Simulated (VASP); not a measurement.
# In2SiS (Pmm2) in VASP: notebook

Runs on In2SiS. Level: PBE. Tasks: single point.

All numbers are computed with VASP 6.6.1; they aren't measurements. Logs are shortened: lines on timing, memory, paths and dates and some standing lists are left out, and cuts for length are marked.

## Step 1: The cell of the first run

Symmetry: Pmm2, No. 25, orthorhombic system. The conventional cell has a = 3.281 Å, b = 5.601 Å, c = 5.458 Å, α = 90.00°, β = 90.00°, γ = 90.00°. Within 3.9 Å of In (site symmetry mm2) lie 2 Si at 2.86 Å and 6 In at 3.13 to 3.28 Å and 4 S at 3.88 Å. Within 4.0 Å of In (site symmetry mm2) lie 2 S at 2.88 Å and 6 In at 3.13 to 3.28 Å and 4 Si at 3.92 Å. Within 3.0 Å of Si (site symmetry mm2) lie 2 S at 2.25 Å and 2 In at 2.86 Å. Within 3.0 Å of S (site symmetry mm2) lie 2 Si at 2.25 Å and 2 In at 2.88 Å.

The cell was built from a structure type or drawn by symmetry, and may not be a known phase.

## Step 2: Single point, PBE

INCAR

```
PREC = Accurate
ENCUT = 500
EDIFF = 1E-6
ISMEAR = 0
SIGMA = 0.1
LREAL = False
LASPH = True
NELM = 120
ALGO = Normal
ISIF = 2
LWAVE = False
LCHARG = False
GGA = PE
NBANDS = 26
GGA_COMPAT = False
```

KPOINTS

```
regular mesh
0
Gamma
  12 8 6
```

POSCAR

```
In2SiS
1.0
    3.2805610297      0.0000000000      0.0569128447
    0.0000000000      5.4582570662      0.0000000000
   -0.0971601500      0.0000000000      5.6004897203
In Si S
2 1 1
Direct
    0.5000000000      0.7920836737      0.5000000000
    0.0000000000      0.3034761226      0.5000000000
    0.5000000000      0.9008594217      0.0000000000
    0.0000000000      0.1828037321      0.0000000000
```

Potentials or basis: VASP PAW PBE potentials, release 64 (In_d, Si, S).

The run is started by

```
> cat potpaw_PBE.64/In_d/POTCAR potpaw_PBE.64/Si/POTCAR potpaw_PBE.64/S/POTCAR > POTCAR
> mpirun -np 1 vasp_std > vasp.out
```

OUTCAR:

```text
PREC = Accurate
   ENCUT = 500
   EDIFF = 1E-6
   ISMEAR = 0
   LREAL = False
   LASPH = True
   NELM = 120
   ISIF = 2
   GGA = PE

 ion  position               nearest neighbor table
   1  0.500  0.792  0.500-   3 2.86   3 2.86   2 3.13   2 3.13   2 3.24   2 3.24
   2  0.000  0.303  0.500-   4 2.88   4 2.88   1 3.13   1 3.13   1 3.24   1 3.24
   3  0.500  0.901  0.000-   4 2.25   4 2.25   1 2.86   1 2.86
   4  0.000  0.183  0.000-   3 2.25   3 2.25   2 2.88   2 2.88

  LATTYP: Found a simple orthorhombic cell.
 ALAT       =     3.2810546691
 B/A-ratio  =     1.6635678514
 C/A-ratio  =     1.7071743734

  Lattice vectors:

 A1 = (   3.2805610297,   0.0000000000,   0.0569128447)
 A2 = (   0.0000000000,   5.4582570662,   0.0000000000)
 A3 = (  -0.0971601500,   0.0000000000,   5.6004897203)

Analysis of symmetry for initial positions (statically):
=====================================================================
 Subroutine PRICEL returns:
 Original cell was already a primitive cell.

 Routine SETGRP: Setting up the symmetry group for a
 simple orthorhombic supercell.

 Subroutine GETGRP returns: Found  4 space group operations
 (whereof  4 operations were pure point group operations)
 out of a pool of  8 trial point group operations.

The static configuration has the point symmetry C_2v.

Analysis of symmetry for dynamics (positions and initial velocities):
=====================================================================
 Subroutine PRICEL returns:
 Original cell was already a primitive cell.

 Routine SETGRP: Setting up the symmetry group for a
 simple orthorhombic supercell.

 Subroutine GETGRP returns: Found  4 space group operations
 (whereof  4 operations were pure point group operations)
 out of a pool of  8 trial point group operations.

The dynamic configuration has the point symmetry C_2v.

 Subroutine INISYM returns: Found  4 space group operations
 (whereof  4 operations are pure point group operations),
 and found     1 'primitive' translations

----------------------------------------------------------------------------------------

                                     Primitive cell

  volume of cell :     100.3134

  direct lattice vectors                    reciprocal lattice vectors
     3.280561030  0.000000000  0.056912845     0.304734194  0.000000000  0.005286684
     0.000000000  5.458257066  0.000000000     0.000000000  0.183208667  0.000000000
[... 89 lines left out ...]
   EDIFF  = 0.1E-05   stopping-criterion for ELM
   LREAL  =      F    real-space projection
   EDIFFG = 0.1E-04   stopping-criterion for IOM
   NSW    =      0    number of steps for IOM
   IBRION =     -1    ionic relax: 0-MD 1-quasi-New 2-CG
   NFREE  =      0    steps in history (QN), initial steepest desc. (CG)
   ISIF   =      2    stress and relaxation
   ISYM   =      2    0-nonsym 1-usesym 2-fastsym
   POTIM  = 0.5000    time-step for ionic-motion
   TEBEG  =    0.0;   TEEND  =   0.0 temperature during run
   PSTRESS=    0.0 pullay stress
   NELECT =      36.0000    total number of electrons
   NUPDOWN=      -1.0000    fix difference up-down
   EMIN   =  10.00;   EMAX   =-10.00  energy-range for DOS
   EFERMI =   0.00;   METHOD = LEGACY
   ISMEAR =     0;   SIGMA  =   0.10  broadening in eV -4-tet -1-fermi 0-gaus
   EFERMI_NEDOS =   21; number of points for ismear=-14 and -15
   IALGO  =     38    algorithm
   IMIX   =      4    mixing-type and parameters
     AMIX     =   0.40;   BMIX     =  1.00
     AMIX_MAG =   1.60;   BMIX_MAG =  1.00
  volume/ion in A,a.u.               =      25.08       169.24
  Fermi-wavevector in a.u.,A,eV,Ry     =   1.163383  2.198475 18.414943  1.353460
  Thomas-Fermi vector in A             =   2.299933
   LORBIT       =      0    0 simple, 1 ext, 2 COOP (PROOUT), +10 PAW based schemes
   GGA     = PE    functional components
   LHFCALC =     F    Hartree Fock is set to
   AEXX    =    0.0000 exact exchange contribution
   IVDW    =     0    specifies the selected vdW correction
   LEPSILON=     F    determine dielectric tensor
   LRPA    =     F    only Hartree local field effects (RPA)
 non-spin polarized calculation
 Gauss-broadening in eV      SIGMA  =   0.10
  energy-cutoff  :      500.00
  volume of cell :      100.31
 maximum number of plane-waves:      2578
 NGX is ok and might be reduce to    24
   NGX = 11   NGY = 19   NGZ = 21

 number of electron      36.0000001 magnetization

 Free energy of the ion-electron system (eV)
  ---------------------------------------------------
  ext. energy  EPLUGINS =         0.00000000
  ---------------------------------------------------
  free energy    TOTEN  =       -14.96775200 eV

  energy without entropy =      -14.96326610  energy(sigma->0) =      -14.96550905

 E-fermi :   5.9813     XC(G=0):  -9.4568

 val. band max:        5.9769240929   @ k =   0.0833   0.1250   0.0000
 cond. band min:       5.9867107407   @ k =   0.0833   0.2500   0.3333
 fundamental gap:      0.0097866478
 Fermi energy:         5.9812543631

 k-point     1 :       0.0000    0.0000    0.0000
  band No.  band energies     occupation
      1      -9.2075      2.00000
      2      -8.8269      2.00000
      3      -8.7057      2.00000
      4      -8.6775      2.00000
      5      -8.6206      2.00000
      6      -8.5481      2.00000
[... 685 lines left out ...]
     25      12.1702      0.00000
     26      12.2759      0.00000

 [... further k-points ...]

------------------------ aborting loop because EDIFF is reached ----------------------------------------

  FORCE on cell =-STRESS in cart. coord.  units (eV):
  Direction    XX          YY          ZZ          XY          YZ          ZX
  --------------------------------------------------------------------------------------
  -------------------------------------------------------------------------------------
  Total       -0.0753025     -0.0866906      0.0057361     -0.0000000      0.0000000     -0.0014063
  in kB       -1.2027115     -1.3845988      0.0916161     -0.0000000      0.0000000     -0.0224614
  external PRESSURE =      -0.8318981 kB  Pullay stress =       0.0000000 kB

 VOLUME and BASIS-vectors are now :
 -----------------------------------------------------------------------------
  energy-cutoff  :      500.00
  volume of cell :      100.31
      direct lattice vectors                 reciprocal lattice vectors
     3.280561030  0.000000000  0.056912845     0.304734194  0.000000000  0.005286684
     0.000000000  5.458257066  0.000000000     0.000000000  0.183208667  0.000000000
    -0.097160150  0.000000000  5.600489720    -0.003096745  0.000000000  0.178502090

 POSITION                                       TOTAL-FORCE (eV/Angst)
 -----------------------------------------------------------------------------------
      1.59170      4.32340      2.82870         0.000000      0.002703      0.000000
     -0.04858      1.65645      2.80024         0.000000     -0.002779      0.000000
      1.64028      4.91712      0.02846         0.000000      0.032073      0.000000
      0.00000      0.99779      0.00000         0.000000     -0.031997      0.000000
 -----------------------------------------------------------------------------------
    total drift:                               -0.000000      0.000228      0.000005

  FREE ENERGIE OF THE ION-ELECTRON SYSTEM (eV)
  ---------------------------------------------------
  free  energy   TOTEN  =       -14.9677519980 eV

  energy  without entropy=      -14.9632661044  energy(sigma->0) =      -14.96550905
```

OSZICAR:

```text
N       E                     dE             d eps       ncg     rms          rms(c)
DAV:   1     0.292513514917E+03    0.29251E+03   -0.16295E+04  7282   0.156E+03
DAV:   2     0.150519051603E+02   -0.27746E+03   -0.26896E+03  7334   0.375E+02
DAV:   3    -0.138713813676E+02   -0.28923E+02   -0.28406E+02  9342   0.131E+02
DAV:   4    -0.151282658243E+02   -0.12569E+01   -0.12514E+01  8922   0.278E+01
DAV:   5    -0.151842652785E+02   -0.55999E-01   -0.55987E-01 11302   0.564E+00    0.909E+00
DAV:   6    -0.149758489385E+02    0.20842E+00   -0.42223E-01 11238   0.777E+00    0.565E+00
DAV:   7    -0.149699085816E+02    0.59404E-02   -0.26252E-01 10616   0.496E+00    0.847E-01
DAV:   8    -0.149666308255E+02    0.32778E-02   -0.50073E-02 10786   0.271E+00    0.936E-01
DAV:   9    -0.149676051061E+02   -0.97428E-03   -0.75786E-03  8708   0.484E-01    0.335E-01
DAV:  10    -0.149676760705E+02   -0.70964E-04   -0.10605E-03 10648   0.390E-01    0.182E-01
DAV:  11    -0.149677444512E+02   -0.68381E-04   -0.43882E-04  9336   0.214E-01    0.349E-02
DAV:  12    -0.149677481537E+02   -0.37025E-05   -0.84630E-05  9364   0.509E-02    0.325E-02
DAV:  13    -0.149677507832E+02   -0.26295E-05   -0.90620E-06  9084   0.173E-02    0.225E-02
DAV:  14    -0.149677519522E+02   -0.11690E-05   -0.13280E-06  7046   0.925E-03    0.134E-02
DAV:  15    -0.149677519980E+02   -0.45797E-07   -0.63081E-07  5402   0.744E-03
   1 F= -.14967752E+02 E0= -.14965509E+02  d E =-.448589E-02
```

stdout:

```text
POSCAR found type information on POSCAR InSiS
 POSCAR found :  3 types and       4 ions
 scaLAPACK will be used
 LDA part: xc-table for (Slater+PW92), standard interpolation
 POSCAR, INCAR and KPOINTS ok, starting setup
 FFT: planning ... GRIDC
 FFT: planning ... GRID_SOFT
 FFT: planning ... GRID
 WAVECAR not read
 entering main loop
```

It took 7.5 min on 1 thread of Intel Xeon 8259CL, shared host; peak memory 0.42 GiB.

What came out:

| Item | Value |
| --- | --- |
| Free energy | -14.9678 eV |
| Pressure | -0.1 GPa |
| Largest force | 0.032 eV/Å |
| Band gap on the k mesh | zero (bands 18 and 19 overlap by 3.00 eV) |

Forces on the atoms (eV/Å):
```
In   0.000  0.003  0.000
In   0.000 -0.003  0.000
Si   0.000  0.032  0.000
S    0.000 -0.032  0.000
```

Caveat: spin-orbit coupling is left out, which moves the levels of the heavy elements.

## Step 3: Single point, PBE

INCAR

```
  PREC = Accurate
  ENCUT = 500
  EDIFF = 1E-6
  ISMEAR = 0
  SIGMA = 0.1
  LREAL = F
  LASPH = T
  NELM = 120
  ALGO = Normal
  ISIF = 2
  LWAVE = F
  LCHARG = T
  GGA = PE
  LELF = T
  LVHAR = T
  NBANDS = 26
  GGA_COMPAT = F
```

KPOINTS

```
regular mesh
0
Gamma
  12 6 6
```

POSCAR

```
In2SiS
1.0
    3.2763401093      0.0000000000      0.0568360519
    0.0000000000      5.4612727059      0.0000000000
   -0.0971152804      0.0000000000      5.5975521603
In Si S
2 1 1
Direct
    0.5000000000      0.7920657733      0.5000000000
    0.0000000000      0.3033333694      0.5000000000
    0.5000000000      0.9007746980      0.0000000000
    0.0000000000      0.1830491093      0.0000000000
```

Potentials or basis: VASP PAW PBE potentials, release 64 (In_d, Si, S).

The run is started by

```
> cat potpaw_PBE.64/In_d/POTCAR potpaw_PBE.64/Si/POTCAR potpaw_PBE.64/S/POTCAR > POTCAR
> mpirun -np 1 vasp_std > vasp.out
```

Run time: 5.5 min. Hardware: 1 thread of Intel Xeon 8259CL, shared host; peak memory 0.37 GiB.

Results (log left out):

* Free energy: -14.9716 eV
* Pressure: -0.1 GPa
* Largest force: 0.037 eV/Å
* Band gap on the k mesh: zero (bands 18 and 19 overlap by 3.00 eV)

Forces on the atoms (eV/Å):
```
In   0.000  0.002  0.000
In   0.000 -0.002  0.000
Si   0.000  0.037  0.000
S    0.000 -0.036  0.000
```

Stress tensor (GPa, compression positive):
```
-0.10  0.00  0.00
 0.00 -0.13  0.00
 0.00  0.00 -0.02
```

Levels at points of the mesh, in eV from the Fermi level:
| k point | band 15 | band 16 | band 17 | band 18 | band 19 | band 20 | band 21 | band 22 |
| --- | --- | --- | --- | --- | --- | --- | --- | --- |
| (0.00, 0.00, 0.00) | -3.11 | -3.09 | -1.70 | -1.24 | -1.17 | 2.35 | 2.52 | 4.54 |
| (0.50, 0.00, 0.00) | -3.90 | -3.82 | -2.23 | -1.59 | 0.56 | 1.20 | 2.24 | 2.26 |
| (0.00, 0.50, 0.00) | -5.17 | -3.07 | -2.13 | -1.43 | 1.74 | 3.84 | 4.23 | 4.23 |
| (0.50, 0.50, 0.00) | -3.86 | -2.48 | -1.83 | -1.79 | -1.48 | -0.86 | 2.63 | 3.47 |
| (0.00, 0.00, 0.50) | -3.66 | -3.10 | -3.05 | -0.79 | 1.18 | 2.37 | 3.40 | 4.66 |
| (0.50, 0.00, 0.50) | -4.81 | -3.20 | -1.29 | 0.38 | 0.77 | 1.02 | 1.34 | 2.09 |
| (0.00, 0.50, 0.50) | -3.04 | -2.23 | -1.90 | 0.94 | 1.54 | 2.58 | 2.83 | 4.25 |
| (0.50, 0.50, 0.50) | -4.09 | -3.68 | -2.48 | -2.41 | 0.30 | 2.28 | 3.19 | 3.82 |

Caveat: spin-orbit coupling is left out, which moves the levels of the heavy elements.
